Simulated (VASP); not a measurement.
## CdTe: single point with HSE06

CdTe:

```
Cd Te
1.0
    -0.07937    3.27990    3.27990
     3.27990   -0.07937    3.27990
     3.20053    3.20053    0.00000
Cd Te
1 1
Direct
  0.99523 0.99523 0.00477
  0.25477 0.25477 0.24523
```

This cell differs from its parent crystal: shear xy strain -4.8%.

| Quantity | Value |
| --- | --- |
| Program | VASP 6.6.1 |
| Task | single point |
| Functional | HSE06 |
| Potentials or basis | VASP PAW PBE potentials, release 64 (Cd, Te) |
| Cutoff | 520 eV |
| k mesh | 4 × 4 × 4 |
| Occupations | gaussian, width 0.01 eV |
| Spin | no spin polarisation |
| Dipole correction | no |
| Grid for exact exchange (PRECFOCK) | Normal |
| Further INCAR settings | ALGO = Normal; EDIFF = 1e-06; NBANDS = 16 |
| Screening parameter | 0.2079 1/Å |

* Pressure: 0.2 GPa
* Largest force: 0.009 eV/Å
* Band gap on the k mesh: 1.30 eV, direct

Forces in eV/Å, atoms in the order of the input:
```
Cd   0.000  0.000  0.009
Te   0.000  0.000 -0.009
```

Stress tensor (GPa, compression positive):
```
0.21 0.97 0.00
0.97 0.21 0.00
0.00 0.00 0.19
```

Levels at points of the mesh, in eV from the valence-band top:
| k point | band 6 | band 7 | band 8 | band 9 | band 10 | band 11 | band 12 | band 13 |
| --- | --- | --- | --- | --- | --- | --- | --- | --- |
| (0.00, 0.00, 0.00) | -9.39 | -0.25 | -0.15 | 0.00 | 1.30 | 5.15 | 5.39 | 5.60 |
| (0.50, 0.00, 0.00) | -9.01 | -4.70 | -0.90 | -0.75 | 2.61 | 6.01 | 6.07 | 7.83 |
| (0.50, 0.50, 0.00) | -8.80 | -4.55 | -2.20 | -1.79 | 2.94 | 3.62 | 9.64 | 10.00 |
| (0.00, 0.00, 0.50) | -8.94 | -4.60 | -1.04 | -0.91 | 2.28 | 5.81 | 5.85 | 7.75 |
| (0.50, 0.00, 0.50) | -8.80 | -4.54 | -2.00 | -1.99 | 3.21 | 3.34 | 9.38 | 9.97 |

Wall time 12 min on 1 thread of Intel(R) Xeon(R) Platinum 8559C (Emerald Rapids), on a shared host, peak memory 0.33 GiB.

Caveat: the k points lie up to 0.42 Å⁻¹ apart; the cell differs from its parent crystal (shear xy strain -4.8%); the PAW data sets were made with another functional, which shifts forces and pressure a little; spin-orbit coupling is left out, which moves the levels of the heavy elements.
